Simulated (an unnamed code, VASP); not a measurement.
SnO2: VASP beside the unnamed code

The input INCAR:

```
PREC = Accurate ; ENCUT = 520
EDIFF = 1E-7 ; ISMEAR = 0
SIGMA = 0.1 ; LREAL = F
LASPH = T ; NELM = 100
ALGO = Normal ; ISIF = 2
LWAVE = F ; LCHARG = T
GGA = PE ; LELF = T
LVHAR = T ; NBANDS = 35
```

The input KPOINTS:

```
regular mesh
0
Gamma
  4 4 6
```

File POSCAR:

```
SnO2
1.0
    4.5088198755      0.0000000000      0.0000000000
    0.0000000000      4.5088198755      0.0000000000
    0.0000000000      0.0000000000      2.9911919847
Sn O
2 4
Direct
    0.0000000000      0.0000000000      0.0000000000
    0.5000000000      0.5000000000      0.5000000000
    0.1948153572      0.8051846428      0.5000000000
    0.3051846428      0.3051846428      0.0000000000
    0.6948153572      0.6948153572      0.0000000000
    0.8051846428      0.1948153572      0.5000000000
```

Input for the unnamed code:

```yaml
crystal:
  lattice:
    - [4.5088198755, 0.0, 0.0]
    - [0.0, 4.5088198755, 0.0]
    - [0.0, 0.0, 2.9911919847]
  atoms:
    - { symbol: Sn, position: [0.0, 0.0, 0.0] }
    - { symbol: Sn, position: [0.5, 0.5, 0.5] }
    - { symbol: O, position: [0.1948153572, 0.8051846428, 0.5] }
    - { symbol: O, position: [0.3051846428, 0.3051846428, 0.0] }
    - { symbol: O, position: [0.6948153572, 0.6948153572, 0.0] }
    - { symbol: O, position: [0.8051846428, 0.1948153572, 0.5] }
basis:
  ecutwfc: 420
kpoints:
  mp_grid: { grid: [4, 4, 6] }
hamiltonian:
  xc: pbe
scf:
  occupations: { method: gaussian, width: 0.1 }
output:
  forces: true
  stress: true
  eigenvalues: true
```

Alike in both runs: task single point; functional PBE; k mesh 4 × 4 × 6; occupations gaussian, width 0.1 eV; no spin polarisation.

```csv
,VASP,unnamed code
version,VASP 6.6.1,unnamed code
potentials or method,"VASP PAW PBE potentials, release 64 (Sn_d, O)","scalar-relativistic, plane waves, PAW"
plane-wave cutoff (eV),520,420
valence electrons in the cell,52,52
```

VASP gave:

```
gap on the k mesh at the Fermi level (eV) : 3.36
least direct gap on the mesh (eV)         : 3.36
rms of the force components (eV/Å)        : 0.408
```

Q: Estimate the unnamed code's values.

A: gap on the k mesh at the Fermi level (eV): 3.36; least direct gap on the mesh (eV): 3.36; rms of the force components (eV/Å): 0.394.

Atom by atom the forces differ by 0.014 eV/Å (rms over components).

Cost of the runs:

- unnamed code: 2.2 s of wall time on 1 thread of an Arm Neoverse V2, started by `dft run input.yaml --threads 1 --pin off --max-ram 2560MiB --backend cpu --events-out ev --progress --plain --runs-dir out`.

Each time is that of a single run on a shared host, so it is rough. A run may also have computed things that aren't shown. The unnamed code was a development build.
